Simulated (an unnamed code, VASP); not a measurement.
**Two plane-wave programs on KBr**

File POSCAR:

```
KBr
1.0
    0.0000000000      3.5083102766      3.6882992816
    3.5083102766      0.0000000000      3.6882992816
    3.5083102766      3.5083102766      0.0000000000
K Br
1 1
Direct
    0.0000000000      0.0000000000      0.0000000000
    0.2500000000      0.2500000000      0.2500000000
```

The input INCAR.step1:

```
SYSTEM = KBr
PREC = Accurate
ENCUT = 520
EDIFF = 1E-5
ISMEAR = 0
SIGMA = 0.01
LREAL = .False.
LASPH = .True.
NELM = 80
ALGO = Normal
ISIF = 2
LWAVE = .True.
LCHARG = .False.
NBANDS = 15
GGA = PE
```

The input INCAR.step2:

```
SYSTEM = KBr
PREC = Accurate
ENCUT = 520
EDIFF = 1E-6
ISMEAR = 0
SIGMA = 0.01
LREAL = .False.
LASPH = .True.
NELM = 80
ALGO = Normal
ISIF = 2
LWAVE = .False.
LCHARG = .False.
GGA = PE
LHFCALC = .True.
HFSCREEN = 0.2079
PRECFOCK = Normal
NBANDS = 15
ISTART = 1
```

The input KPOINTS:

```
regular mesh
0
Gamma
  4 4 4
  0 0 0
```

Input for the unnamed code:

```yaml
crystal:
  lattice:
    - [0.0, 3.5083102766, 3.6882992816]
    - [3.5083102766, 0.0, 3.6882992816]
    - [3.5083102766, 3.5083102766, 0.0]
  atoms:
    - { symbol: K, position: [0.0, 0.0, 0.0] }
    - { symbol: Br, position: [0.25, 0.25, 0.25] }
kpoints:
  mp_grid: { grid: [4, 4, 4] }
  band_path:
    path:
      - [0.0, 0.0, 0.0]
      - [-0.5, -0.5, 0.0]
      - [-0.375, -0.375, 0.25]
      - [-0.375, 0.0, 0.375]
      - [0.0, 0.0, 0.5]
      - [-0.5, -0.25, 0.25]
      - [0.333333, 0.333333, -0.333333]
    npoints: 1
hamiltonian:
  xc: hse06
scf:
  occupations: { method: fixed }
  n_extra_bands: 4
output:
  forces: true
  stress: true
  eigenvalues: true
```

Change from the starting cell: biaxial_xy strain -4.9%.

Alike in both runs: task single point; functional HSE06; k mesh 4 × 4 × 4; no spin polarisation.

|  | VASP | unnamed code |
| --- | --- | --- |
| version | VASP 6.6.1 | unnamed code |
| potentials or method | VASP PAW PBE potentials, release 64 (K_sv, Br) | plane waves, PAW |
| plane-wave cutoff (eV) | 520 | 420 |
| occupations | gaussian, width 0.01 eV | fixed |
| valence electrons in the cell | 16 | 16 |

|  | VASP | unnamed code | unnamed code less VASP |
| --- | --- | --- | --- |
| gap on the k mesh at the Fermi level (eV) | 5.55 | 5.55 | +0.002 |
| pressure (GPa) | 1.4 | 1.4 | -0.03 |

The unnamed code's warnings: stress exchange threshold loose, stress scf threshold loose.

Cost of the runs:

|  | unnamed code | VASP |
| --- | --- | --- |
| wall time | 14 s | not given |
| run on | 4 threads | 1 core |
| processor | not recorded | virtual AMD Turin |
| launch command | `dft run input.yaml --threads 4 --pin off --max-ram 3686MiB --backend cpu --events-out ev --progress --plain --runs-dir out` | `mpirun -np 1 vasp_std > vasp.out` |

Each run was timed once on a shared host, so it is rough. A time includes anything else that the run computed. The unnamed code was a development build. These times show the scale of the cost.
